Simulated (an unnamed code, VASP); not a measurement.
In4Sb3As in VASP and in the unnamed code

INCAR

```
SYSTEM = In4Sb3As
ALGO = Fast ; EDIFF = 1E-6
EDIFFG = -0.01 ; ENCUT = 600
GGA = PE ; IBRION = 2
ISIF = 3 ; ISMEAR = 0
LASPH = .TRUE. ; LCHARG = .FALSE.
LREAL = .FALSE. ; LWAVE = .FALSE.
NELM = 100 ; NSW = 100
PREC = Accurate ; SIGMA = 0.1
```

KPOINTS

```
k-points
0
G
  6 6 6
  0 0 0
```

Contents of POSCAR:

```
In4Sb3As
1.0
    6.5117044116      0.0000000000      0.0000000000
    0.0000000000      6.5117044116      0.0000000000
    0.0000000000      0.0000000000      6.5117044116
In Sb As
4 3 1
Direct
    0.2418202986      0.7581797014      0.2418202986
    0.2418202986      0.2418202986      0.7581797014
    0.7581797014      0.7581797014      0.7581797014
    0.7581797014      0.2418202986      0.2418202986
    0.0000000000      0.5000000000      0.5000000000
    0.5000000000      0.5000000000      0.0000000000
    0.5000000000      0.0000000000      0.5000000000
    0.0000000000      0.0000000000      0.0000000000
```

Input for the unnamed code:

```yaml
crystal:
  lattice:
    - [6.5117044116, 0.0, 0.0]
    - [0.0, 6.5117044116, 0.0]
    - [0.0, 0.0, 6.5117044116]
  atoms:
    - { symbol: In, position: [0.2418202986, 0.7581797014, 0.2418202986] }
    - { symbol: In, position: [0.2418202986, 0.2418202986, 0.7581797014] }
    - { symbol: In, position: [0.7581797014, 0.7581797014, 0.7581797014] }
    - { symbol: In, position: [0.7581797014, 0.2418202986, 0.2418202986] }
    - { symbol: Sb, position: [0.0, 0.5, 0.5] }
    - { symbol: Sb, position: [0.5, 0.5, 0.0] }
    - { symbol: Sb, position: [0.5, 0.0, 0.5] }
    - { symbol: As, position: [0.0, 0.0, 0.0] }
basis:
  ecutwfc: 420
kpoints:
  mp_grid: { grid: [6, 6, 6] }
hamiltonian:
  xc: pbe
scf:
  occupations: { method: gaussian, width: 0.1 }
output:
  forces: true
  stress: true
  eigenvalues: true
relax:
  adjacent_minimum: "off"
  f_tol: 0.01
  max_steps: 80
  cell: { stress_tol: 0.05 }
```

Alike in both runs: task relaxation of cell and atoms; functional PBE; k mesh 6 × 6 × 6; occupations gaussian, width 0.1 eV; no spin polarisation.

|  | VASP | unnamed code |
| --- | --- | --- |
| version | VASP 6.6.1 | unnamed code |
| potentials or method | VASP PAW PBE potentials, release 64 (In_d, Sb, As) | scalar-relativistic, plane waves, PAW |
| plane-wave cutoff (eV) | 600 | 420 |
| valence electrons in the cell | 72 | 112 |

VASP gave:

```
gap on the k mesh at the Fermi level, each at its own relaxed structure (eV)  : none
relaxed volume (Å³/atom)                                                      : 34.73
relaxed length of the cell vector where the two differ most in proportion (Å) : 6.525
```

**Question.** Estimate the unnamed code's values.

**Answer.** gap on the k mesh at the Fermi level, each at its own relaxed structure (eV): none; relaxed volume (Å³/atom): 34.74; relaxed length of the cell vector where the two differ most in proportion (Å): 6.526.

A gap of «none» marks a metal or a gap that the smearing closes. VASP's potentials hold 72 valence electrons a cell and the unnamed code's 112, so a difference there can come from the potentials and not from the codes.

Spin-orbit coupling is off throughout.

How long it took:

|  | VASP | unnamed code |
| --- | --- | --- |
| wall time | not given | 150 s |
| run on | 1 core | 1 thread |
| processor | virtual AMD Turin | Arm Neoverse V2 |
| launch command | `mpirun -np 1 vasp_std > vasp.out` | `dft run input.yaml --threads 1 --pin off --max-ram 2560MiB --backend cpu --events-out ev --progress --plain --runs-dir out` |

Each run was timed once on a host shared with other jobs, which can slow it. The unnamed code's time covers its whole relaxation, of 4 steps. The unnamed code was a development build. These times show the scale of the cost.
